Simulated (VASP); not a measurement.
# Li4BrF3 (C2/m) in VASP: single point with PBE

Aim: the single point of Li4BrF3 with PBE.

All numbers are computed with VASP 6.6.1; they aren't measurements. Logs are shortened: lines on timing, memory, paths and dates and some standing lists are left out, and cuts for length are marked.

## Step 1: The cell of the first run

It takes space group C2/m (No. 12, monoclinic). The conventional cell has a = 9.923 Å, b = 3.175 Å, c = 6.370 Å, α = 90.00°, β = 96.58°, γ = 90.00°. Within 2.9 Å of Li (site symmetry m) lie 3 F at 1.95 to 2.00 Å and 2 Br at 2.64 Å and 3 Li at 2.64 to 2.80 Å. Li (site symmetry m) has 5 F at 1.91 to 2.23 Å within 2.5 Å. Br (site symmetry 2/m) has 6 Li at 2.64 to 2.73 Å and 2 Br at 3.18 Å and 10 F at 3.27 to 3.56 Å within 3.6 Å. Within 2.5 Å of F (site symmetry m) lie 5 Li at 1.91 to 2.14 Å. F (site symmetry 2/m) has 6 Li at 1.95 to 2.23 Å within 2.6 Å.

The cell was generated, and may not be a known phase.

## Step 2: Single point, PBE

INCAR

```
PREC = Accurate
ENCUT = 750
EDIFF = 1E-6
ISMEAR = 0
SIGMA = 0.15
LREAL = False
LASPH = True
NELM = 120
ALGO = Normal
ISIF = 2
LWAVE = False
LCHARG = False
GGA = PE
NBANDS = 30
GGA_COMPAT = False
```

KPOINTS

```
regular mesh
0
Gamma
  4 4 2
```

POSCAR

```
Li4BrF3
1.0
    4.9606822698     -1.5877377803      0.0798994537
    4.9606822698      1.5877377803      0.0798994537
   -0.8317243741      0.0000000000      6.3157966109
Li Br F
4 1 3
Direct
    0.3722520382      0.3722520382      0.2426050817
    0.1360647572      0.1360647572      0.3969418865
    0.8639352428      0.8639352428      0.6030581135
    0.6277479618      0.6277479618      0.7573949183
    0.0000000000      0.0000000000      0.0000000000
    0.7685071949      0.7685071949      0.3254620270
    0.5000000000      0.5000000000      0.5000000000
    0.2314928051      0.2314928051      0.6745379730
```

Potentials or basis: VASP PAW PBE potentials, release 64 (Li_sv, Br, F).

Command:

```
$ cat potpaw_PBE.64/Li_sv/POTCAR potpaw_PBE.64/Br/POTCAR potpaw_PBE.64/F/POTCAR > POTCAR
$ mpirun -np 1 vasp_std > vasp.out
```

OUTCAR:

```text
PREC = Accurate
   ENCUT = 750
   EDIFF = 1E-6
   ISMEAR = 0
   LREAL = False
   LASPH = True
   NELM = 120
   ISIF = 2
   GGA = PE

 ion  position               nearest neighbor table
   1  0.372  0.372  0.243-   7 1.95   6 2.00   6 2.00   5 2.64   5 2.64
   2  0.136  0.136  0.397-   8 1.91   6 2.14   6 2.14   7 2.23   7 2.23
   3  0.864  0.864  0.603-   6 1.91   8 2.14   8 2.14   7 2.23   7 2.23
   4  0.628  0.628  0.757-   7 1.95   8 2.00   8 2.00   5 2.64   5 2.64
   5  0.000  0.000  0.000-   4 2.64   4 2.64   1 2.64   1 2.64
   6  0.769  0.769  0.325-   3 1.91   1 2.00   1 2.00   2 2.14   2 2.14
   7  0.500  0.500  0.500-   1 1.95   4 1.95   2 2.23   2 2.23   3 2.23   3 2.23
   8  0.231  0.231  0.675-   2 1.91   4 2.00   4 2.00   3 2.14   3 2.14

  LATTYP: Found a base centered monoclinic cell.
 ALAT       =     9.9226513603
 B/A-ratio  =     0.3200228896
 C/A-ratio  =     0.6419983615
 COS(beta)  =    -0.1145787593

  Lattice vectors:

 A1 = (   4.9606822698,  -1.5877377803,   0.0798994537)
 A2 = (   4.9606822698,   1.5877377803,   0.0798994537)
 A3 = (  -0.8317243741,   0.0000000000,   6.3157966109)

Analysis of symmetry for initial positions (statically):
=====================================================================
 Subroutine PRICEL returns:
 Original cell was already a primitive cell.

 Routine SETGRP: Setting up the symmetry group for a
 base centered monoclinic supercell.

 Subroutine GETGRP returns: Found  4 space group operations
 (whereof  4 operations were pure point group operations)
 out of a pool of  4 trial point group operations.

The static configuration has the point symmetry C_2h.

Analysis of symmetry for dynamics (positions and initial velocities):
=====================================================================
 Subroutine PRICEL returns:
 Original cell was already a primitive cell.

 Routine SETGRP: Setting up the symmetry group for a
 base centered monoclinic supercell.

 Subroutine GETGRP returns: Found  4 space group operations
 (whereof  4 operations were pure point group operations)
 out of a pool of  4 trial point group operations.

The dynamic configuration has the point symmetry C_2h.

 Subroutine INISYM returns: Found  4 space group operations
 (whereof  4 operations are pure point group operations),
 and found     1 'primitive' translations

----------------------------------------------------------------------------------------

                                     Primitive cell

  volume of cell :      99.7008

  direct lattice vectors                    reciprocal lattice vectors
     4.960682270 -1.587737780  0.079899454     0.100579252 -0.314913461  0.013245236
     4.960682270  1.587737780  0.079899454     0.100579252  0.314913461  0.013245236
    -0.831724374  0.000000000  6.315796611    -0.002544802  0.000000000  0.157998031

  length of vectors
     5.209190317  5.209190317  6.370325915     0.330850586  0.330850586  0.158018523

  position of ions in fractional coordinates (direct lattice)
     0.372252038  0.372252038  0.242605082
     0.136064757  0.136064757  0.396941887
     0.863935243  0.863935243  0.603058113
     0.627747962  0.627747962  0.757394918
     0.000000000  0.000000000  0.000000000
     0.768507195  0.768507195  0.325462027
     0.500000000  0.500000000  0.500000000
     0.231492805  0.231492805  0.674537973

  ion indices of the primitive-cell ions
   primitive index   ion index
                 1           1
                 2           2
                 3           3
                 4           4
                 5           5
                 6           6
                 7           7
                 8           8

----------------------------------------------------------------------------------------

 KPOINTS: regular mesh

Automatic generation of k-mesh.
 Grid dimensions read from file:
 generate k-points for:    4    4    2

 Generating k-lattice:

  Cartesian coordinates                     Fractional coordinates (reciprocal lattice)
     0.025144813 -0.078728365  0.003311309     0.250000000 -0.000000000  0.000000000
     0.025144813  0.078728365  0.003311309    -0.000000000  0.250000000  0.000000000
    -0.001272401  0.000000000  0.078999015     0.000000000  0.000000000  0.500000000

  Length of vectors
     0.082712647  0.082712647  0.079009262

  Shift w.r.t. Gamma in fractional coordinates (k-lattice)
     0.000000000  0.000000000  0.000000000

 Subroutine IBZKPT returns following result:
 ===========================================

 Found     14 irreducible k-points:

 Following reciprocal coordinates:
            Coordinates               Weight
  0.000000  0.000000  0.000000      1.000000
  0.250000  0.000000 -0.000000      4.000000
  0.500000  0.000000 -0.000000      2.000000
  0.250000  0.250000 -0.000000      2.000000
  0.500000  0.250000  0.000000      4.000000
 -0.250000  0.250000  0.000000      2.000000
  0.500000  0.500000 -0.000000      1.000000
  0.000000  0.000000  0.500000      1.000000
  0.250000  0.000000  0.500000      4.000000
  0.500000  0.000000  0.500000      2.000000
  0.250000  0.250000  0.500000      2.000000
  0.500000  0.250000  0.500000      4.000000
 -0.250000  0.250000  0.500000      2.000000
  0.500000  0.500000  0.500000      1.000000
   k-points           NKPTS =     14   k-points in BZ     NKDIM =     14   number of bands    NBANDS=     30
   number of dos      NEDOS =    301   number of ions     NIONS =      8
   total plane-waves  NPLWV = 138240
   dimension x,y,z NGX =    48 NGY =   48 NGZ =   60
   dimension x,y,z NGXF=    96 NGYF=   96 NGZF=  120
   ions per type =               4   1   3
   NGX,Y,Z   is equivalent  to a cutoff of  15.32, 15.32, 15.66 a.u.
   NGXF,Y,Z  is equivalent  to a cutoff of  30.64, 30.64, 31.32 a.u.
 SYSTEM =  unknown system
   PREC   = accura    normal or accurate (medium, high low for compatibility)
   ISTART =      0    job   : 0-new  1-cont  2-samecut
   ICHARG =      2    charge: 1-file 2-atom 10-const
   ISPIN  =      1    spin polarized calculation?
   LNONCOLLINEAR =      F non collinear calculations
   LSORBIT =      F    spin-orbit coupling
   LASPH  =      T    aspherical Exc in radial PAW
   ENCUT  =  750.0 eV  55.12 Ry    7.42 a.u.  11.63 11.63 14.22*2*pi/ulx,y,z
   NELM   =    120;   NELMIN=  2; NELMDL= -5     # of ELM steps
   EDIFF  = 0.1E-05   stopping-criterion for ELM
   LREAL  =      F    real-space projection
   EDIFFG = 0.1E-04   stopping-criterion for IOM
   NSW    =      0    number of steps for IOM
   IBRION =     -1    ionic relax: 0-MD 1-quasi-New 2-CG
   NFREE  =      0    steps in history (QN), initial steepest desc. (CG)
   ISIF   =      2    stress and relaxation
   ISYM   =      2    0-nonsym 1-usesym 2-fastsym
   POTIM  = 0.5000    time-step for ionic-motion
   TEBEG  =    0.0;   TEEND  =   0.0 temperature during run
   PSTRESS=    0.0 pullay stress
   NELECT =      40.0000    total number of electrons
   NUPDOWN=      -1.0000    fix difference up-down
   EMIN   =  10.00;   EMAX   =-10.00  energy-range for DOS
   EFERMI =   0.00;   METHOD = LEGACY
   ISMEAR =     0;   SIGMA  =   0.15  broadening in eV -4-tet -1-fermi 0-gaus
   EFERMI_NEDOS =   21; number of points for ismear=-14 and -15
   IALGO  =     38    algorithm
   IMIX   =      4    mixing-type and parameters
     AMIX     =   0.40;   BMIX     =  1.00
     AMIX_MAG =   1.60;   BMIX_MAG =  1.00
  volume/ion in A,a.u.               =      12.46        84.10
  Fermi-wavevector in a.u.,A,eV,Ry     =   1.207430  2.281712 19.835762  1.457887
  Thomas-Fermi vector in A             =   2.343068
   LORBIT       =      0    0 simple, 1 ext, 2 COOP (PROOUT), +10 PAW based schemes
   GGA     = PE    functional components
   LHFCALC =     F    Hartree Fock is set to
   AEXX    =    0.0000 exact exchange contribution
   IVDW    =     0    specifies the selected vdW correction
   LEPSILON=     F    determine dielectric tensor
   LRPA    =     F    only Hartree local field effects (RPA)
 non-spin polarized calculation
 Gauss-broadening in eV      SIGMA  =   0.15
  energy-cutoff  :      750.00
  volume of cell :       99.70
 maximum number of plane-waves:      4664
 NGX is ok and might be reduce to    48
   NGX = 23   NGY = 23   NGZ = 29

 number of electron      39.9999996 magnetization

 Free energy of the ion-electron system (eV)
  ---------------------------------------------------
  ext. energy  EPLUGINS =         0.00000000
  ---------------------------------------------------
  free energy    TOTEN  =       -34.72071264 eV

  energy without entropy =      -34.72071264  energy(sigma->0) =      -34.72071264

 E-fermi :   2.5102     XC(G=0):  -8.7563

 val. band max:        1.8161478108   @ k =   0.0000   0.0000   0.0000
 cond. band min:       5.3612238519   @ k =   0.0000   0.0000   0.0000
 fundamental gap:      3.5450760411
 Fermi energy:         2.5101767661

 k-point     1 :       0.0000    0.0000    0.0000
  band No.  band energies     occupation
      1     -43.5096      2.00000
      2     -43.4893      2.00000
      3     -43.4086      2.00000
      4     -43.4052      2.00000
      5     -21.5580      2.00000
      6     -21.2623      2.00000
[... 22 lines left out ...]
     29      12.8968      0.00000
     30      12.9380      0.00000

 k-point     2 :       0.2500    0.0000   -0.0000
  band No.  band energies     occupation
      1     -43.5031      2.00000
      2     -43.4891      2.00000
      3     -43.4057      2.00000
      4     -43.4037      2.00000
      5     -21.4785      2.00000
      6     -21.2426      2.00000
[... 22 lines left out ...]
     29      12.5070      0.00000
     30      12.7684      0.00000

 k-point     3 :       0.5000    0.0000   -0.0000
  band No.  band energies     occupation
      1     -43.4940      2.00000
      2     -43.4916      2.00000
      3     -43.4029      2.00000
      4     -43.4020      2.00000
      5     -21.3705      2.00000
      6     -21.2175      2.00000
[... 22 lines left out ...]
     29      11.9579      0.00000
     30      12.4899      0.00000

 k-point     4 :       0.2500    0.2500   -0.0000
  band No.  band energies     occupation
      1     -43.5074      2.00000
      2     -43.4906      2.00000
      3     -43.4089      2.00000
      4     -43.4057      2.00000
      5     -21.5211      2.00000
      6     -21.3122      2.00000
[... 22 lines left out ...]
     29      13.1485      0.00000
     30      13.3333      0.00000

 k-point     5 :       0.5000    0.2500    0.0000
  band No.  band energies     occupation
      1     -43.5004      2.00000
      2     -43.4909      2.00000
      3     -43.4063      2.00000
      4     -43.4039      2.00000
      5     -21.4210      2.00000
      6     -21.3059      2.00000
[... 22 lines left out ...]
     29      12.4612      0.00000
     30      12.5227      0.00000
[... 196 lines left out ...]
     29      13.1895      0.00000
     30      13.2690      0.00000

 k-point    12 :       0.5000    0.2500    0.5000
  band No.  band energies     occupation
      1     -43.5004      2.00000
      2     -43.4909      2.00000
      3     -43.4064      2.00000
      4     -43.4039      2.00000
      5     -21.4206      2.00000
      6     -21.3045      2.00000
[... 22 lines left out ...]
     29      12.1282      0.00000
     30      13.2437      0.00000

 k-point    13 :      -0.2500    0.2500    0.5000
  band No.  band energies     occupation
      1     -43.4940      2.00000
      2     -43.4916      2.00000
      3     -43.4028      2.00000
      4     -43.4021      2.00000
      5     -21.3706      2.00000
      6     -21.2173      2.00000
[... 22 lines left out ...]
     29      12.0845      0.00000
     30      13.2605      0.00000

 k-point    14 :       0.5000    0.5000    0.5000
  band No.  band energies     occupation
      1     -43.5046      2.00000
      2     -43.4924      2.00000
      3     -43.4092      2.00000
      4     -43.4063      2.00000
      5     -21.4506      2.00000
      6     -21.3893      2.00000
[... 22 lines left out ...]
     29      13.1316      0.00000
     30      13.6889      0.00000

------------------------ aborting loop because EDIFF is reached ----------------------------------------

  FORCE on cell =-STRESS in cart. coord.  units (eV):
  Direction    XX          YY          ZZ          XY          YZ          ZX
  --------------------------------------------------------------------------------------
  -------------------------------------------------------------------------------------
  Total       -0.2442472     -0.1957792     -0.0429834      0.0000000      0.0000000     -0.0200508
  in kB       -3.9250179     -3.1461438     -0.6907372      0.0000000      0.0000000     -0.3222138
  external PRESSURE =      -2.5872996 kB  Pullay stress =       0.0000000 kB

 VOLUME and BASIS-vectors are now :
 -----------------------------------------------------------------------------
  energy-cutoff  :      750.00
  volume of cell :       99.70
      direct lattice vectors                 reciprocal lattice vectors
     4.960682270 -1.587737780  0.079899454     0.100579252 -0.314913461  0.013245236
     4.960682270  1.587737780  0.079899454     0.100579252  0.314913461  0.013245236
    -0.831724374  0.000000000  6.315796611    -0.002544802  0.000000000  0.157998031

 POSITION                                       TOTAL-FORCE (eV/Angst)
 -----------------------------------------------------------------------------------
      3.49147      0.00000      1.59173         0.015027      0.000000     -0.029791
      1.01980      0.00000      2.52875        -0.027401      0.000000     -0.047824
      8.06984      0.00000      3.94685         0.027401      0.000000      0.047824
      5.59817      0.00000      4.88387        -0.015027      0.000000      0.029791
      0.00000      0.00000      0.00000        -0.000000      0.000000      0.000000
      7.35395      0.00000      2.17836        -0.012730      0.000000      0.006930
      4.54482      0.00000      3.23780        -0.000000      0.000000      0.000000
      1.73569      0.00000      4.29724         0.012730      0.000000     -0.006930
 -----------------------------------------------------------------------------------
    total drift:                                0.000000     -0.000000     -0.000000

  FREE ENERGIE OF THE ION-ELECTRON SYSTEM (eV)
  ---------------------------------------------------
  free  energy   TOTEN  =       -34.7207126389 eV

  energy  without entropy=      -34.7207126389  energy(sigma->0) =      -34.72071264
```

It took 86 s on 1 thread of Intel Xeon 8481C, shared host; peak memory 0.36 GiB.

Results:

* Free energy: -34.7207 eV
* Pressure: -0.3 GPa
* Largest force: 0.055 eV/Å
* Band gap on the k mesh: 3.55 eV

Forces in eV/Å, atoms in the order of the input:
```
Li   0.015  0.000 -0.030
Li  -0.027  0.000 -0.048
Li   0.027  0.000  0.048
Li  -0.015  0.000  0.030
Br   0.000  0.000  0.000
F   -0.013  0.000  0.007
F    0.000  0.000  0.000
F    0.013  0.000 -0.007
```

Caveat: the k points lie up to 0.52 Å⁻¹ apart. A k mesh can miss the band edges.
